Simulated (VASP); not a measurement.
# Ru (P6/mmm) in VASP: a series of runs

The runs below take Ru through single point, with r2SCAN.

All numbers are computed with VASP 6.6.1; they aren't measurements. Logs are shortened: lines on timing, memory, paths and dates and some standing lists are left out, and cuts for length are marked.

**1. The cell of the first run**

The structure is hexagonal, space group P6/mmm (No. 191). Conventional cell: a = 4.289 Å, b = 4.289 Å, c = 2.652 Å, α = 90.00°, β = 90.00°, γ = 120.00°. Ru (site symmetry 6/mmm) has 14 Ru at 2.65 to 2.81 Å within 3.5 Å. Within 3.3 Å of Ru (site symmetry -6m2) lie 11 Ru at 2.48 to 2.81 Å.

This isn't the form of Ru at room conditions, which is hcp.

**2. Single point, r2SCAN**

File POSCAR:

```
Ru
1.0
    4.2893122714      0.0000000000      0.0000000000
   -2.1446561357      3.7146533918      0.0000000000
    0.0000000000      0.0000000000      2.6522274188
Ru
3
Direct
    0.0000000000      0.0000000000      0.0000000000
    0.3333333333      0.6666666667      0.5000000000
    0.6666666667      0.3333333333      0.5000000000
```

File INCAR.step1:

```
PREC = Accurate
ENCUT = 520
ISMEAR = 0
SIGMA = 0.1
LREAL = False
LASPH = True
NELM = 100
NBANDS = 28
GGA = PE
ALGO = Normal
EDIFF = 1E-4
LWAVE = True
LCHARG = False
```

File INCAR.step2:

```
PREC = Accurate
ENCUT = 520
EDIFF = 1E-6
ISMEAR = 0
SIGMA = 0.1
LREAL = False
LASPH = True
NELM = 100
ALGO = Normal
ISIF = 2
LWAVE = False
LCHARG = True
METAGGA = R2SCAN
LMIXTAU = True
LELF = True
LVHAR = True
NBANDS = 28
ISTART = 1
```

File KPOINTS:

```
regular mesh
0
Gamma
  6 6 6
```

Potentials or basis: VASP PAW PBE potentials, release 64 (Ru_pv).

Launch:

```console
$ cat potpaw_PBE.64/Ru_pv/POTCAR > POTCAR
$ cp INCAR.step1 INCAR
$ mpirun -np 1 vasp_std > vasp.out
$ cp INCAR.step2 INCAR
$ mpirun -np 1 vasp_std > vasp.out
```

OUTCAR:

```text
PREC = Accurate
   ENCUT = 520
   EDIFF = 1E-6
   ISMEAR = 0
   LREAL = False
   LASPH = True
   NELM = 100
   ISIF = 2
   METAGGA = R2SCAN
   ISTART = 1

 ion  position               nearest neighbor table
   1  0.000  0.000  0.000-   2 2.81   3 2.81   2 2.81   3 2.81   3 2.81   3 2.81   2 2.81   2 2.81
                             3 2.81   3 2.81   2 2.81   2 2.81
   2  0.333  0.667  0.500-   3 2.48   3 2.48   3 2.48   1 2.81   1 2.81   1 2.81   1 2.81   1 2.81
                             1 2.81
   3  0.667  0.333  0.500-   2 2.48   2 2.48   2 2.48   1 2.81   1 2.81   1 2.81   1 2.81   1 2.81
                             1 2.81

  LATTYP: Found a hexagonal cell.
 ALAT       =     4.2893122714
 C/A-ratio  =     0.6183339545

  Lattice vectors:

 A1 = (   4.2893122714,   0.0000000000,   0.0000000000)
 A2 = (  -2.1446561357,   3.7146533918,   0.0000000000)
 A3 = (   0.0000000000,   0.0000000000,   2.6522274188)

Analysis of symmetry for initial positions (statically):
=====================================================================
 Subroutine PRICEL returns:
 Original cell was already a primitive cell.

 Routine SETGRP: Setting up the symmetry group for a
 hexagonal supercell.

 Subroutine GETGRP returns: Found 24 space group operations
 (whereof 24 operations were pure point group operations)
 out of a pool of 24 trial point group operations.

The static configuration has the point symmetry D_6h.

Analysis of symmetry for dynamics (positions and initial velocities):
=====================================================================
 Subroutine PRICEL returns:
 Original cell was already a primitive cell.

 Routine SETGRP: Setting up the symmetry group for a
 hexagonal supercell.

 Subroutine GETGRP returns: Found 24 space group operations
 (whereof 24 operations were pure point group operations)
 out of a pool of 24 trial point group operations.

The dynamic configuration has the point symmetry D_6h.

 Subroutine INISYM returns: Found 24 space group operations
 (whereof 24 operations are pure point group operations),
 and found     1 'primitive' translations

----------------------------------------------------------------------------------------

                                     Primitive cell

  volume of cell :      42.2588

  direct lattice vectors                    reciprocal lattice vectors
[... 86 lines left out ...]
   LASPH  =      T    aspherical Exc in radial PAW
   ENCUT  =  520.0 eV  38.22 Ry    6.18 a.u.   7.98  7.98  4.93*2*pi/ulx,y,z
   NELM   =    100;   NELMIN=  2; NELMDL=  0     # of ELM steps
   EDIFF  = 0.1E-05   stopping-criterion for ELM
   LREAL  =      F    real-space projection
   EDIFFG = 0.1E-04   stopping-criterion for IOM
   NSW    =      0    number of steps for IOM
   IBRION =     -1    ionic relax: 0-MD 1-quasi-New 2-CG
   NFREE  =      0    steps in history (QN), initial steepest desc. (CG)
   ISIF   =      2    stress and relaxation
   ISYM   =      2    0-nonsym 1-usesym 2-fastsym
   POTIM  = 0.5000    time-step for ionic-motion
   TEBEG  =    0.0;   TEEND  =   0.0 temperature during run
   PSTRESS=    0.0 pullay stress
   NELECT =      42.0000    total number of electrons
   NUPDOWN=      -1.0000    fix difference up-down
   EMIN   =  10.00;   EMAX   =-10.00  energy-range for DOS
   EFERMI =   0.00;   METHOD = LEGACY
   ISMEAR =     0;   SIGMA  =   0.10  broadening in eV -4-tet -1-fermi 0-gaus
   EFERMI_NEDOS =   21; number of points for ismear=-14 and -15
   IALGO  =     38    algorithm
   IMIX   =      4    mixing-type and parameters
     AMIX     =   0.40;   BMIX     =  1.00
     AMIX_MAG =   1.60;   BMIX_MAG =  1.00
  volume/ion in A,a.u.               =      14.09        95.06
  Fermi-wavevector in a.u.,A,eV,Ry     =   1.633750  3.087340 36.315856  2.669140
  Thomas-Fermi vector in A             =   2.725503
   LORBIT       =      0    0 simple, 1 ext, 2 COOP (PROOUT), +10 PAW based schemes
   METAGGA = R2SCAN    functional components
   LHFCALC =     F    Hartree Fock is set to
   AEXX    =    0.0000 exact exchange contribution
   IVDW    =     0    specifies the selected vdW correction
   LEPSILON=     F    determine dielectric tensor
   LRPA    =     F    only Hartree local field effects (RPA)
 non-spin polarized calculation
 Gauss-broadening in eV      SIGMA  =   0.10
  energy-cutoff  :      520.00
  volume of cell :       42.26
 maximum number of plane-waves:      1154
 NGX is ok and might be reduce to    32
   NGX = 15   NGY = 15   NGZ =  9

 number of electron      41.9999993 magnetization

 Free energy of the ion-electron system (eV)
  ---------------------------------------------------
  ext. energy  EPLUGINS =         0.00000000
  ---------------------------------------------------
  free energy    TOTEN  =       -75.38035490 eV

  energy without entropy =      -75.35554544  energy(sigma->0) =      -75.36795017

 E-fermi :  12.2816     XC(G=0): -15.1224

 val. band max:       12.2701628337   @ k =   0.1667   0.0000   0.3333
 cond. band min:      12.2953880191   @ k =   0.3333   0.0000   0.0000
 fundamental gap:      0.0252251854
 Fermi energy:        12.2816006620

 k-point     1 :       0.0000    0.0000    0.0000
  band No.  band energies     occupation
      1     -32.7114      2.00000
      2     -32.7114      2.00000
      3     -32.3099      2.00000
      4     -32.3099      2.00000
      5     -32.0346      2.00000
      6     -31.7871      2.00000
[... 733 lines left out ...]
     27      20.5809      0.00000
     28      20.5832      0.00000

 [... further k-points ...]

------------------------ aborting loop because EDIFF is reached ----------------------------------------

  FORCE on cell =-STRESS in cart. coord.  units (eV):
  Direction    XX          YY          ZZ          XY          YZ          ZX
  --------------------------------------------------------------------------------------
  -------------------------------------------------------------------------------------
  Total       -1.7444117     -1.7444117     -0.0030000      0.0000000      0.0000000      0.0000000
  in kB      -66.1367511    -66.1367511     -0.1137390      0.0000000      0.0000000      0.0000000
  external PRESSURE =     -44.1290804 kB  Pullay stress =       0.0000000 kB

 VOLUME and BASIS-vectors are now :
 -----------------------------------------------------------------------------
  energy-cutoff  :      520.00
  volume of cell :       42.26
      direct lattice vectors                 reciprocal lattice vectors
     4.289312271  0.000000000  0.000000000     0.233137607  0.134602060  0.000000000
    -2.144656136  3.714653392  0.000000000     0.000000000  0.269204121  0.000000000
     0.000000000  0.000000000  2.652227419     0.000000000  0.000000000  0.377041574

 POSITION                                       TOTAL-FORCE (eV/Angst)
 -----------------------------------------------------------------------------------
      0.00000      0.00000      0.00000        -0.000000     -0.000000      0.000000
     -0.00000      2.47644      1.32611         0.000000      0.000000     -0.000000
      2.14466      1.23822      1.32611        -0.000000      0.000000      0.000000
 -----------------------------------------------------------------------------------
    total drift:                               -0.000000      0.000000      0.000000

  FREE ENERGIE OF THE ION-ELECTRON SYSTEM (eV)
  ---------------------------------------------------
  free  energy   TOTEN  =       -75.3803549042 eV

  energy  without entropy=      -75.3555454443  energy(sigma->0) =      -75.36795017
```

OUTCAR.step1:

```text
PREC = Accurate
   ENCUT = 520
   ISMEAR = 0
   LREAL = False
   LASPH = True
[... 973 lines left out ...]
      0.00000      0.00000      0.00000        -0.000000      0.000000      0.000000
     -0.00000      2.47644      1.32611         0.000000      0.000000      0.000000
      2.14466      1.23822      1.32611        -0.000000     -0.000000     -0.000000
 -----------------------------------------------------------------------------------
    total drift:                               -0.000000      0.000000      0.000000

  FREE ENERGIE OF THE ION-ELECTRON SYSTEM (eV)
  ---------------------------------------------------
  free  energy   TOTEN  =       -26.8396161097 eV

  energy  without entropy=      -26.8143337954  energy(sigma->0) =      -26.82697495
```

OSZICAR.step1:

```text
N       E                     dE             d eps       ncg     rms          rms(c)
DAV:   1     0.483559173651E+03    0.48356E+03   -0.25516E+04  1568   0.164E+03
DAV:   2    -0.150734530985E+02   -0.49863E+03   -0.48660E+03  1624   0.509E+02
DAV:   3    -0.285576886444E+02   -0.13484E+02   -0.13094E+02  1708   0.899E+01
DAV:   4    -0.287281815898E+02   -0.17049E+00   -0.17022E+00  1904   0.887E+00
DAV:   5    -0.287314573796E+02   -0.32758E-02   -0.32754E-02  1780   0.124E+00    0.206E+01
DAV:   6    -0.270503592720E+02    0.16811E+01   -0.52257E+00  1668   0.191E+01    0.643E+00
DAV:   7    -0.277724259669E+02   -0.72207E+00   -0.71865E+00  1696   0.218E+01    0.900E+00
DAV:   8    -0.268466009487E+02    0.92583E+00   -0.37737E+00  1668   0.110E+01    0.122E+00
DAV:   9    -0.268398507005E+02    0.67502E-02   -0.30700E-02  1756   0.132E+00    0.262E-01
DAV:  10    -0.268396275220E+02    0.22318E-03   -0.17724E-03  1928   0.359E-01    0.688E-02
DAV:  11    -0.268396161097E+02    0.11412E-04   -0.72347E-05  1072   0.694E-02
   1 F= -.26839616E+02 E0= -.26826975E+02  d E =-.252823E-01
```

Wall time 46 s (1 thread of Intel Xeon Platinum 8488C (Sapphire Rapids), shared host); peak memory 0.17 GiB.

Results:

```yaml
Free_energy: -75.3804 eV
Pressure: -4.4 GPa
Band_gap_on_the_k_mesh: zero (bands 21 and 22 overlap by 2.43 eV)
```

Stress tensor (GPa, compression positive):
```
-6.61  0.00  0.00
 0.00 -6.61  0.00
 0.00  0.00 -0.01
```

Caveat: the k points lie up to 0.39 Å⁻¹ apart, too coarse for converged energies and pressures of a metal; the PAW data sets were made with another functional, which shifts forces and pressure a little.

**3. Single point, r2SCAN**

This run uses another cell than the first one, of 13.82 Å³/atom.

File POSCAR:

```
Ru
1.0
    4.2377256232      0.0000000000      0.0000000000
   -2.1188628116      3.6699780440      0.0000000000
    0.0000000000      0.0000000000      2.6666450928
Ru
3
Direct
    0.0000000000      0.0000000000      0.0000000000
    0.3333333333      0.6666666667      0.5000000000
    0.6666666667      0.3333333333      0.5000000000
```

File INCAR.step1:

```
SYSTEM = Ru
ALGO     = Normal         ! electronic algorithm
EDIFF    = 1E-4           ! SCF threshold, eV
ENCUT    = 520            ! plane-wave cutoff, eV
GGA      = PE             ! functional
ISMEAR   = 0              ! smearing method
LASPH    = .TRUE.         ! aspherical terms in the spheres
LCHARG   = .FALSE.        ! write CHGCAR
LREAL    = .FALSE.        ! projectors in reciprocal space
LWAVE    = .TRUE.         ! write WAVECAR
NBANDS   = 28             ! bands
NELM     = 80             ! most SCF steps
PREC     = Accurate       ! precision mode
SIGMA    = 0.1            ! smearing width, eV
```

File INCAR.step2:

```
SYSTEM = Ru
ALGO     = Normal         ! electronic algorithm
EDIFF    = 1E-7           ! SCF threshold, eV
ENCUT    = 520            ! plane-wave cutoff, eV
ISIF     = 2              ! what is computed and relaxed
ISMEAR   = 0              ! smearing method
ISTART   = 1            
LASPH    = .TRUE.         ! aspherical terms in the spheres
LCHARG   = .TRUE.         ! write CHGCAR
LELF     = .TRUE.         ! ELF
LMIXTAU  = .TRUE.       
LREAL    = .FALSE.        ! projectors in reciprocal space
LVHAR    = .TRUE.       
LWAVE    = .FALSE.        ! write WAVECAR
METAGGA  = R2SCAN         ! meta-GGA
NBANDS   = 28             ! bands
NELM     = 80             ! most SCF steps
PREC     = Accurate       ! precision mode
SIGMA    = 0.1            ! smearing width, eV
```

File KPOINTS:

```
k-points
0
G
  12 12 16
  0 0 0
```

Potentials or basis: VASP PAW PBE potentials, release 64 (Ru_pv).

Launch:

```console
$ cat potpaw_PBE.64/Ru_pv/POTCAR > POTCAR
$ cp INCAR.step1 INCAR
$ mpirun -np 1 vasp_std > vasp.out
$ cp INCAR.step2 INCAR
$ mpirun -np 1 vasp_std > vasp.out
```

Run time: 5 min. Hardware: 1 thread of Intel Xeon Platinum 8488C (Sapphire Rapids), shared host; peak memory 0.26 GiB.

The run converged. Its results:

| Quantity | Value |
| --- | --- |
| Free energy | -75.4907 eV |
| Pressure | 1.4 GPa |
| Band gap on the k mesh | zero (bands 21 and 22 overlap by 2.63 eV) |

Stress tensor (GPa, compression positive):
```
1.53 0.00 0.00
0.00 1.53 0.00
0.00 0.00 1.24
```

Levels at points of the mesh, in eV from the Fermi level:
| k point | band 17 | band 18 | band 19 | band 20 | band 21 | band 22 | band 23 | band 24 | band 25 | band 26 |
| --- | --- | --- | --- | --- | --- | --- | --- | --- | --- | --- |
| (0.00, 0.00, 0.00) | -2.94 | -2.25 | -2.25 | -1.51 | -1.51 | -1.41 | -1.41 | 1.75 | 1.75 | 8.32 |
| (0.50, 0.00, 0.00) | -2.73 | -2.62 | -1.23 | -1.17 | 0.41 | 0.83 | 0.85 | 0.88 | 1.36 | 1.41 |
| (0.00, 0.00, 0.50) | -2.31 | -2.05 | -2.05 | 0.71 | 0.71 | 1.40 | 1.40 | 2.49 | 3.61 | 4.30 |
| (0.50, 0.00, 0.50) | -2.19 | -2.14 | -0.84 | -0.56 | 0.31 | 1.02 | 1.35 | 2.18 | 3.27 | 4.42 |

Caveat: the PAW data sets were made with another functional, which shifts forces and pressure a little.
